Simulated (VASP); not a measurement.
# TiN (Fm-3m) in VASP: settings compared, part 2 of 2

VASP 6.6.1. Earlier steps stand in the parts before.

### Step 3. Single point, PBE

Input file INCAR:

```
ALGO = Normal ; EDIFF = 1E-6
ENCUT = 600 ; GGA = PE
GGA_COMPAT = False ; ISIF = 2
ISMEAR = -1 ; LASPH = True
LCHARG = True ; LELF = True
LREAL = False ; LVHAR = True
LWAVE = False ; NBANDS = 16
NELM = 120 ; PREC = Accurate
SIGMA = 0.05
```

Input file KPOINTS:

```
k-points
0
Gamma
  18 18 18
```

Input file POSCAR:

```
TiN
1.0
    0.0000000000      2.1220000000      2.1220000000
    2.1220000000      0.0000000000      2.1220000000
    2.1220000000      2.1220000000      0.0000000000
Ti N
1 1
Direct
    0.0000000000      0.0000000000      0.0000000000
    0.5000000000      0.5000000000      0.5000000000
```

Potentials or basis: VASP PAW PBE potentials, release 64 (Ti_sv, N).

Started as:

```
cat potpaw_PBE.64/Ti_sv/POTCAR potpaw_PBE.64/N/POTCAR > POTCAR
mpirun -np 1 vasp_std > vasp.out
```

OUTCAR:

```text
EDIFF = 1E-6
   ENCUT = 600
   GGA = PE
   ISIF = 2
   ISMEAR = -1
   LASPH = True
   LREAL = False
   NELM = 120
   PREC = Accurate

 ion  position               nearest neighbor table
   1  0.000  0.000  0.000-   2 2.12   2 2.12   2 2.12   2 2.12   2 2.12   2 2.12
   2  0.500  0.500  0.500-   1 2.12   1 2.12   1 2.12   1 2.12   1 2.12   1 2.12

  LATTYP: Found a face centered cubic cell.
 ALAT       =     4.2440000000

  Lattice vectors:

 A1 = (   0.0000000000,   2.1220000000,   2.1220000000)
 A2 = (   2.1220000000,   0.0000000000,   2.1220000000)
 A3 = (   2.1220000000,   2.1220000000,   0.0000000000)

Analysis of symmetry for initial positions (statically):
=====================================================================
 Subroutine PRICEL returns:
 Original cell was already a primitive cell.

 Routine SETGRP: Setting up the symmetry group for a
 face centered cubic supercell.

 Subroutine GETGRP returns: Found 48 space group operations
 (whereof 48 operations were pure point group operations)
 out of a pool of 48 trial point group operations.

The static configuration has the point symmetry O_h .

Analysis of symmetry for dynamics (positions and initial velocities):
=====================================================================
 Subroutine PRICEL returns:
 Original cell was already a primitive cell.

 Routine SETGRP: Setting up the symmetry group for a
 face centered cubic supercell.

 Subroutine GETGRP returns: Found 48 space group operations
 (whereof 48 operations were pure point group operations)
 out of a pool of 48 trial point group operations.

The dynamic configuration has the point symmetry O_h .

 Subroutine INISYM returns: Found 48 space group operations
 (whereof 48 operations are pure point group operations),
 and found     1 'primitive' translations

----------------------------------------------------------------------------------------

                                     Primitive cell

  volume of cell :      19.1102

  direct lattice vectors                    reciprocal lattice vectors
     0.000000000  2.122000000  2.122000000    -0.235626767  0.235626767  0.235626767
     2.122000000  0.000000000  2.122000000     0.235626767 -0.235626767  0.235626767
     2.122000000  2.122000000  0.000000000     0.235626767  0.235626767 -0.235626767

  length of vectors
     3.000961179  3.000961179  3.000961179     0.408117532  0.408117532  0.408117532

  position of ions in fractional coordinates (direct lattice)
     0.000000000  0.000000000  0.000000000
     0.500000000  0.500000000  0.500000000

  ion indices of the primitive-cell ions
   primitive index   ion index
                 1           1
                 2           2

----------------------------------------------------------------------------------------

 KPOINTS: k-points

Automatic generation of k-mesh.
 Grid dimensions read from file:
 generate k-points for:   18   18   18

 Generating k-lattice:

  Cartesian coordinates                     Fractional coordinates (reciprocal lattice)
    -0.013090376  0.013090376  0.013090376     0.055555556  0.000000000  0.000000000
     0.013090376 -0.013090376  0.013090376     0.000000000  0.055555556  0.000000000
     0.013090376  0.013090376 -0.013090376     0.000000000  0.000000000  0.055555556

  Length of vectors
     0.022673196  0.022673196  0.022673196

  Shift w.r.t. Gamma in fractional coordinates (k-lattice)
     0.000000000  0.000000000  0.000000000

 Subroutine IBZKPT returns following result:
 ===========================================

 Found    195 irreducible k-points:

 Following reciprocal coordinates:
            Coordinates               Weight
  0.000000  0.000000  0.000000      1.000000
  0.055556  0.000000  0.000000      8.000000
  0.111111  0.000000  0.000000      8.000000
  0.166667  0.000000  0.000000      8.000000
  0.222222  0.000000  0.000000      8.000000
  0.277778  0.000000  0.000000      8.000000
[... 16 lines left out ...]
 -0.277778  0.055556  0.000000     24.000000
 -0.222222  0.055556  0.000000     24.000000
 [... further k-points ...]
   k-points           NKPTS =    195   k-points in BZ     NKDIM =    195   number of bands    NBANDS=     16
   number of dos      NEDOS =    301   number of ions     NIONS =      2
   total plane-waves  NPLWV =  13824
   dimension x,y,z NGX =    24 NGY =   24 NGZ =   24
   dimension x,y,z NGXF=    48 NGYF=   48 NGZF=   48
   ions per type =               1   1
   NGX,Y,Z   is equivalent  to a cutoff of  13.30, 13.30, 13.30 a.u.
   NGXF,Y,Z  is equivalent  to a cutoff of  26.59, 26.59, 26.59 a.u.
 SYSTEM =  unknown system
   PREC   = accura    normal or accurate (medium, high low for compatibility)
   ISTART =      0    job   : 0-new  1-cont  2-samecut
   ICHARG =      2    charge: 1-file 2-atom 10-const
   ISPIN  =      1    spin polarized calculation?
   LNONCOLLINEAR =      F non collinear calculations
   LSORBIT =      F    spin-orbit coupling
   LASPH  =      T    aspherical Exc in radial PAW
   ENCUT  =  600.0 eV  44.10 Ry    6.64 a.u.   5.99  5.99  5.99*2*pi/ulx,y,z
   NELM   =    120;   NELMIN=  2; NELMDL= -5     # of ELM steps
   EDIFF  = 0.1E-05   stopping-criterion for ELM
   LREAL  =      F    real-space projection
   EDIFFG = 0.1E-04   stopping-criterion for IOM
   NSW    =      0    number of steps for IOM
   IBRION =     -1    ionic relax: 0-MD 1-quasi-New 2-CG
   NFREE  =      0    steps in history (QN), initial steepest desc. (CG)
   ISIF   =      2    stress and relaxation
   ISYM   =      2    0-nonsym 1-usesym 2-fastsym
   POTIM  = 0.5000    time-step for ionic-motion
   TEBEG  =    0.0;   TEEND  =   0.0 temperature during run
   PSTRESS=    0.0 pullay stress
   NELECT =      17.0000    total number of electrons
   NUPDOWN=      -1.0000    fix difference up-down
   EMIN   =  10.00;   EMAX   =-10.00  energy-range for DOS
   EFERMI =   0.00;   METHOD = LEGACY
   ISMEAR =    -1;   SIGMA  =   0.05  broadening in eV -4-tet -1-fermi 0-gaus
   EFERMI_NEDOS =   21; number of points for ismear=-14 and -15
   IALGO  =     38    algorithm
   IMIX   =      4    mixing-type and parameters
     AMIX     =   0.40;   BMIX     =  1.00
     AMIX_MAG =   1.60;   BMIX_MAG =  1.00
  volume/ion in A,a.u.               =       9.56        64.48
  Fermi-wavevector in a.u.,A,eV,Ry     =   1.574475  2.975326 33.728454  2.478971
  Thomas-Fermi vector in A             =   2.675604
   LORBIT       =      0    0 simple, 1 ext, 2 COOP (PROOUT), +10 PAW based schemes
   GGA     = PE    functional components
   LHFCALC =     F    Hartree Fock is set to
   AEXX    =    0.0000 exact exchange contribution
   IVDW    =     0    specifies the selected vdW correction
   LEPSILON=     F    determine dielectric tensor
   LRPA    =     F    only Hartree local field effects (RPA)
 non-spin polarized calculation
  energy-cutoff  :      600.00
  volume of cell :       19.11
 maximum number of plane-waves:       650
   NGX = 11   NGY = 11   NGZ = 11

 number of electron      17.0000002 magnetization

 Free energy of the ion-electron system (eV)
  ---------------------------------------------------
  ext. energy  EPLUGINS =         0.00000000
  ---------------------------------------------------
  free energy    TOTEN  =       -19.64108567 eV

  energy without entropy =      -19.63396839  energy(sigma->0) =      -19.63752703

 E-fermi :  11.4279     XC(G=0): -13.0111

 val. band max:       11.3976156875   @ k =  -0.1667   0.1111   0.0000
 cond. band min:      11.4331931646   @ k =   0.1111   0.0556   0.0000
 fundamental gap:      0.0355774771
 Fermi energy:        11.4278515426

 k-point     1 :       0.0000    0.0000    0.0000
  band No.  band energies     occupation
      1     -46.4457      2.00000
      2     -22.4269      2.00000
      3     -22.4269      2.00000
      4     -22.4269      2.00000
      5      -5.6656      2.00000
      6       9.3848      2.00000
[... 8 lines left out ...]
     15      24.5959      0.00000
     16      31.1476      0.00000
[... 419 lines left out ...]
 k-point    24 :      -0.2222    0.0556    0.0000
  band No.  band energies     occupation
      1     -46.3988      2.00000
      2     -22.7372      2.00000
      3     -22.4747      2.00000
      4     -22.4452      2.00000
      5      -4.6306      2.00000
      6       5.9644      2.00000
[... 8 lines left out ...]
     15      24.3545      0.00000
     16      28.4688      0.00000

 [... further k-points ...]

------------------------ aborting loop because EDIFF is reached ----------------------------------------

  FORCE on cell =-STRESS in cart. coord.  units (eV):
  Direction    XX          YY          ZZ          XY          YZ          ZX
  --------------------------------------------------------------------------------------
  -------------------------------------------------------------------------------------
  Total        0.1087535      0.1087535      0.1087535     -0.0000000     -0.0000000      0.0000000
  in kB        9.1177488      9.1177488      9.1177488     -0.0000000     -0.0000000      0.0000000
  external PRESSURE =       9.1177488 kB  Pullay stress =       0.0000000 kB

 VOLUME and BASIS-vectors are now :
 -----------------------------------------------------------------------------
  energy-cutoff  :      600.00
  volume of cell :       19.11
      direct lattice vectors                 reciprocal lattice vectors
     0.000000000  2.122000000  2.122000000    -0.235626767  0.235626767  0.235626767
     2.122000000  0.000000000  2.122000000     0.235626767 -0.235626767  0.235626767
     2.122000000  2.122000000  0.000000000     0.235626767  0.235626767 -0.235626767

 POSITION                                       TOTAL-FORCE (eV/Angst)
 -----------------------------------------------------------------------------------
      0.00000      0.00000      0.00000        -0.000000      0.000000     -0.000000
      2.12200      2.12200      2.12200         0.000000     -0.000000      0.000000
 -----------------------------------------------------------------------------------
    total drift:                                0.000000     -0.000000     -0.000000

  FREE ENERGIE OF THE ION-ELECTRON SYSTEM (eV)
  ---------------------------------------------------
  free  energy   TOTEN  =       -19.6410856661 eV

  energy  without entropy=      -19.6339683929  energy(sigma->0) =      -19.63752703
```

Run time: 32 s. Hardware: 1 thread of Intel Xeon 8259CL, shared host; peak memory 0.19 GiB.

Results:

* Free energy: -19.6411 eV
* Pressure: 0.9 GPa
* Band gap on the k mesh: zero (an odd number of electrons rules out a gap without spin polarisation)

Caveat: an odd number of electrons without spin polarisation forces a metal; a magnetic or distorted state may lie lower.

### Step 4. Single point, PBEsol

Input file INCAR:

```
SYSTEM = TiN
PREC = Accurate
ENCUT = 600
EDIFF = 1E-6
ISMEAR = -1
SIGMA = 0.05
LREAL = .FALSE.
LASPH = .TRUE.
NELM = 120
ALGO = Normal
ISIF = 2
LWAVE = .FALSE.
LCHARG = .TRUE.
GGA = PS
LELF = .TRUE.
LVHAR = .TRUE.
NBANDS = 16
GGA_COMPAT = .FALSE.
```

Input file KPOINTS:

```
regular mesh
0
G
  13 13 13
  0 0 0
```

POSCAR is that of step 3.

Started as:

```
cat potpaw_PBE.64/Ti_sv/POTCAR potpaw_PBE.64/N/POTCAR > POTCAR
mpirun -np 1 vasp_std > vasp.out
```

It took 50 s on 1 thread of Intel Xeon (Emerald Rapids), shared host; peak memory 0.16 GiB.

The run converged. Its results:

```
Free energy            : -20.7754 eV
Pressure               : -7.7 GPa
Band gap on the k mesh : zero (an odd number of electrons rules out a gap without spin polarisation)
```

Levels at points of the mesh, in eV from the Fermi level:
```
           k point  band 7  band 8  band 9  band 10  band 11  band 12
(0.00, 0.00, 0.00)   -2.05   -2.05   -0.66    -0.66    -0.66     0.54
```

Caveat: the cell stands under tension; the PAW data sets were made with another functional, which shifts forces and pressure a little; an odd number of electrons without spin polarisation forces a metal; a magnetic or distorted state may lie lower.

### Step 5. Overview

| level | k mesh | gap on the mesh (eV) | pressure (GPa) |
| --- | --- | --- | --- |
| PBE | 4 × 4 × 4 | none | 1.5 |
| PBE | 18 × 18 × 18 | none | 0.9 |
| PBEsol | 13 × 13 × 13 | none | -7.7 |

Alike in all rows: task single point; potentials or basis VASP PAW PBE potentials, release 64 (Ti_sv, N); no spin polarisation; cell as given; cutoff (eV) 600; smearing fermi-dirac 0.05 eV.

Caveats: some runs use coarse meshes; an odd number of electrons without spin polarisation forces a metal; a magnetic or distorted state may lie lower; the cell stands under tension (at least some runs); the PAW data sets were made with another functional, which shifts forces and pressure a little (at least some runs).

Total energies depend on the potentials used, so only differences within one code and one set of settings carry meaning.

The gap in the log of VASP goes by the Fermi energy; the results here count the filled bands.